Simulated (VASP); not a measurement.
# CoSi16 (a cell with a defect) in VASP: single point with LDA

Aim: the single point of CoSi16 (a cell with a defect) with LDA.

Everything below comes from runs of VASP 6.6.1. Logs are shortened: lines on timing, memory, paths and dates and some standing lists are left out, and cuts for length are marked.

### 1 The cell of the first run

The cell holds a defect, 17 atoms: a = 7.640 Å, b = 7.640 Å, c = 7.640 Å, α = 60.00°, β = 60.00°, γ = 60.00°.

### 2 Single point, LDA, collinear spin, ferromagnetic start

The input, INCAR:

```
SYSTEM = CoSi16
PREC = Accurate
ENCUT = 520
EDIFF = 1E-6
ISMEAR = 0
SIGMA = 0.02
LREAL = Auto
LASPH = .True.
NELM = 150
ALGO = Normal
ISIF = 2
LWAVE = .False.
LCHARG = .False.
ISPIN = 2
MAGMOM = 0 0 0 0 0 0 0 0 0 0 0 0 0 0 0 0 0.67
LORBIT = 11
LMAXMIX = 4
GGA = CA
NBANDS = 54
```

The input, KPOINTS:

```
regular mesh
0
Gamma
  3 3 3
  0 0 0
```

The input, POSCAR:

```
CoSi16
1.0
    0.0000000000      5.4019422852     -5.4019422852
    5.4019422852      5.4019422852      0.0000000000
    5.4019422852      0.0000000000     -5.4019422852
Si Co
16 1
Direct
    0.1239232973      0.1337936360      0.1224403122
    0.1240440872      0.6251486635      0.1221629120
    0.6135873590      0.1342327374      0.1232553894
    0.6263105604      0.6372925363      0.1053475713
    0.1131164436      0.1236045231      0.6446902459
    0.1252274579      0.6285142122      0.6223834544
    0.6191516539      0.1356629637      0.6214089901
    0.6192078374      0.6284948674      0.6221560362
    0.2499286236      0.7509974720      0.2527278020
    0.2374210853      0.2488434583      0.2698277625
    0.7411488847      0.7512113765      0.2525538830
    0.7407720758      0.2611631013      0.2518586701
    0.2465591874      0.7497006236      0.7525135008
    0.2465430820      0.2558697274      0.7528489357
    0.7513420703      0.7617999754      0.7305421442
    0.7391979198      0.2558717637      0.7537010366
   -0.0676182715     -0.0572127549      0.1872291384
```

Potentials or basis: VASP PAW LDA potentials, release 64 (Si, Co).

Run with:

```console
$ cat potpaw_LDA.64/Si/POTCAR potpaw_LDA.64/Co/POTCAR > POTCAR
$ mpirun -np 1 vasp_std > vasp.out
```

OUTCAR:

```text
SYSTEM = CoSi16
   PREC = Accurate
   ENCUT = 520
   EDIFF = 1E-6
   ISMEAR = 0
   LREAL = Auto
   LASPH = .True.
   NELM = 150
   ISIF = 2
   ISPIN = 2
   LORBIT = 11
   GGA = CA

 ion  position               nearest neighbor table
   1  0.124  0.134  0.122-  17 2.28  14 2.31  10 2.35   9 2.39  12 2.39
   2  0.124  0.625  0.122-  17 2.28  13 2.31  10 2.35   9 2.38  11 2.39
   3  0.614  0.134  0.123-  17 2.29  16 2.31  10 2.35  12 2.39  11 2.39
   4  0.626  0.637  0.105-  15 2.34  11 2.35  12 2.35   9 2.35
   5  0.113  0.124  0.645-  14 2.33  16 2.33  13 2.33  10 2.34
   6  0.125  0.629  0.622-   9 2.31  13 2.32  14 2.32  15 2.33
   7  0.619  0.136  0.621-  12 2.31  16 2.32  14 2.32  15 2.33
   8  0.619  0.628  0.622-  11 2.31  16 2.32  13 2.32  15 2.33
   9  0.250  0.751  0.253-  17 2.28   6 2.31   4 2.35   2 2.38   1 2.39
  10  0.237  0.249  0.270-   5 2.34   1 2.35   3 2.35   2 2.35
  11  0.741  0.751  0.253-  17 2.28   8 2.31   4 2.35   2 2.39   3 2.39
  12  0.741  0.261  0.252-  17 2.28   7 2.31   4 2.35   3 2.39   1 2.39
  13  0.247  0.750  0.753-   2 2.31   6 2.32   8 2.32   5 2.33
  14  0.247  0.256  0.753-   1 2.31   7 2.32   6 2.32   5 2.33
  15  0.751  0.762  0.731-   8 2.33   7 2.33   6 2.33   4 2.34
  16  0.739  0.256  0.754-   3 2.31   7 2.32   8 2.32   5 2.33
  17  0.932  0.943  0.187-  11 2.28   1 2.28   2 2.28   9 2.28  12 2.28   3 2.29

  LATTYP: Found a face centered cubic cell.
 ALAT       =    10.8038845704

  Lattice vectors:

 A1 = (   0.0000000000,   5.4019422852,  -5.4019422852)
 A2 = (   5.4019422852,   5.4019422852,   0.0000000000)
 A3 = (   5.4019422852,   0.0000000000,  -5.4019422852)

Analysis of symmetry for initial positions (statically):
=====================================================================
 Subroutine PRICEL returns:
 Original cell was already a primitive cell.

 Routine SETGRP: Setting up the symmetry group for a
 face centered cubic supercell.

 Subroutine GETGRP returns: Found  1 space group operations
 (whereof  1 operations were pure point group operations)
 out of a pool of 48 trial point group operations.

The static configuration has the point symmetry C_1 .

Analysis of symmetry for dynamics (positions and initial velocities):
=====================================================================
 Subroutine PRICEL returns:
 Original cell was already a primitive cell.

 Routine SETGRP: Setting up the symmetry group for a
 face centered cubic supercell.

 Subroutine GETGRP returns: Found  1 space group operations
 (whereof  1 operations were pure point group operations)
 out of a pool of 48 trial point group operations.

The dynamic configuration has the point symmetry C_1 .

Analysis of structural, dynamic, and magnetic symmetry:
=====================================================================
 Subroutine PRICEL returns:
[... 177 lines left out ...]
 E-fermi :   6.5777     XC(G=0):  -9.9353

 val. band max:        6.5761863921   @ k =   0.0000   0.0000   0.3333
 cond. band min:       6.5902544439   @ k =   0.0000   0.0000   0.3333
 fundamental gap:      0.0140680517
 Fermi energy:         6.5776984638

 spin component 1

 k-point     1 :       0.0000    0.0000    0.0000
  band No.  band energies     occupation
      1      -5.8905      1.00000
      2      -3.5320      1.00000
      3      -3.4986      1.00000
      4      -3.4970      1.00000
      5      -3.3898      1.00000
      6      -1.7674      1.00000
[... 703 lines left out ...]
     47       9.8471      0.00000
     48       9.8713      0.00000
 Fermi energy:         6.5776984638

 spin component 2

 k-point     1 :       0.0000    0.0000    0.0000
  band No.  band energies     occupation
      1      -5.8806      1.00000
      2      -3.5207      1.00000
      3      -3.4879      1.00000
      4      -3.4869      1.00000
      5      -3.3822      1.00000
      6      -1.7590      1.00000
[... 703 lines left out ...]
     47       9.8548      0.00000
     48       9.8806      0.00000
 [bands above 48 left out]

------------------------ aborting loop because EDIFF is reached ----------------------------------------

  FORCE on cell =-STRESS in cart. coord.  units (eV):
  Direction    XX          YY          ZZ          XY          YZ          ZX
  --------------------------------------------------------------------------------------
  -------------------------------------------------------------------------------------
  Total        1.7954984      1.8676948      1.7746407     -2.2397952      2.2418892     -2.2802768
  in kB        9.1246410      9.4915400      9.0186433    -11.3825372     11.3931786    -11.5882627
  external PRESSURE =       9.2116081 kB  Pullay stress =       0.0000000 kB

 VOLUME and BASIS-vectors are now :
 -----------------------------------------------------------------------------
  energy-cutoff  :      520.00
  volume of cell :      315.27
      direct lattice vectors                 reciprocal lattice vectors
     0.000000000  5.401942285 -5.401942285    -0.092559301  0.092559301 -0.092559301
     5.401942285  5.401942285  0.000000000     0.092559301  0.092559301  0.092559301
     5.401942285  0.000000000 -5.401942285     0.092559301 -0.092559301 -0.092559301

 POSITION                                       TOTAL-FORCE (eV/Angst)
 -----------------------------------------------------------------------------------
      1.38416      1.39217     -1.33084         0.009881      0.016341     -0.000538
      4.03693      4.04710     -1.33000        -0.036359     -0.010834     -0.015813
      1.39094      4.03968     -3.98038         0.006545      0.000999      0.002489
      4.01170      6.82591     -3.95237         0.008992     -0.001873     -0.002443
      4.15028      1.27875     -4.09363        -0.006479      0.001144     -0.001495
      6.75728      4.07167     -4.03855        -0.008402      0.010291      0.005139
[... 9 lines left out ...]
      5.45365      5.37531     -8.06455         0.003409      0.003045     -0.002280
      6.10428     10.12955     -6.04807         0.015160      0.004294      0.020243
 -----------------------------------------------------------------------------------
    total drift:                               -0.000036     -0.001089      0.000346

  FREE ENERGIE OF THE ION-ELECTRON SYSTEM (eV)
  ---------------------------------------------------
  free  energy   TOTEN  =      -102.2822996681 eV

  energy  without entropy=     -102.2810563113  energy(sigma->0) =     -102.28167799

 total charge

# of ion       s       p       d       tot
------------------------------------------
    1        0.754   0.957   0.000   1.711
    2        0.754   0.958   0.000   1.712
    3        0.754   0.957   0.000   1.711
    4        0.768   0.926   0.000   1.694
    5        0.760   0.953   0.000   1.713
    6        0.764   0.963   0.000   1.726
[... 9 lines left out ...]
   16        0.763   0.963   0.000   1.726
   17        0.465   0.496   7.720   8.681
--------------------------------------------------
tot         12.624  15.777   7.720  36.121

 magnetization (x)

# of ion       s       p       d       tot
------------------------------------------
    1        0.000   0.007   0.000   0.007
    2        0.000   0.008   0.000   0.008
    3        0.000   0.008   0.000   0.008
    4       -0.000   0.005   0.000   0.005
    5       -0.000   0.001   0.000   0.001
    6       -0.000   0.001   0.000   0.001
[... 9 lines left out ...]
   16       -0.000   0.001   0.000   0.001
   17       -0.000   0.001   0.103   0.104
--------------------------------------------------
tot         -0.001   0.066   0.103   0.168
```

stdout:

```text
POSCAR found type information on POSCAR SiCo
 POSCAR found :  2 types and      17 ions
 scaLAPACK will be used
 LDA part: xc-table for (Slater(with rela. corr.)+CA(PZ))
 , standard interpolation
 POSCAR, INCAR and KPOINTS ok, starting setup
 FFT: planning ... GRIDC
 FFT: planning ... GRID_SOFT
 FFT: planning ... GRID
 WAVECAR not read
 entering main loop
```

Run time: 27 min. Hardware: 1 thread of AMD EPYC (Zen 3), shared host; peak memory 0.55 GiB.

What came out:

- Free energy: -102.2823 eV
- Pressure: 0.9 GPa
- Largest force: 0.041 eV/Å
- Net moment: 0.26 μB per cell
- Site moments: Si +0.01, +0.00 (each value once); Co +0.10 μB
- Valence electrons inside the program's atomic spheres: Si 1.71, 1.69, 1.73 (each value once); Co 8.68

Forces in eV/Å, atoms in the order of the input:
```
Si   0.010  0.016 -0.001
Si  -0.036 -0.011 -0.016
Si   0.007  0.001  0.002
Si   0.009 -0.002 -0.002
Si  -0.006  0.001 -0.001
Si  -0.008  0.010  0.005
Si   0.000  0.000  0.007
Si  -0.004  0.000  0.014
Si  -0.013  0.011 -0.038
Si   0.001  0.001  0.010
Si   0.002 -0.019  0.010
Si   0.004 -0.001  0.008
Si   0.009 -0.009 -0.007
Si   0.010 -0.004 -0.002
Si  -0.002 -0.001 -0.008
Si   0.003  0.003 -0.002
Co   0.015  0.004  0.020
```

Stress tensor (GPa, compression positive):
```
 0.91 -1.14 -1.16
-1.14  0.95  1.14
-1.16  1.14  0.90
```
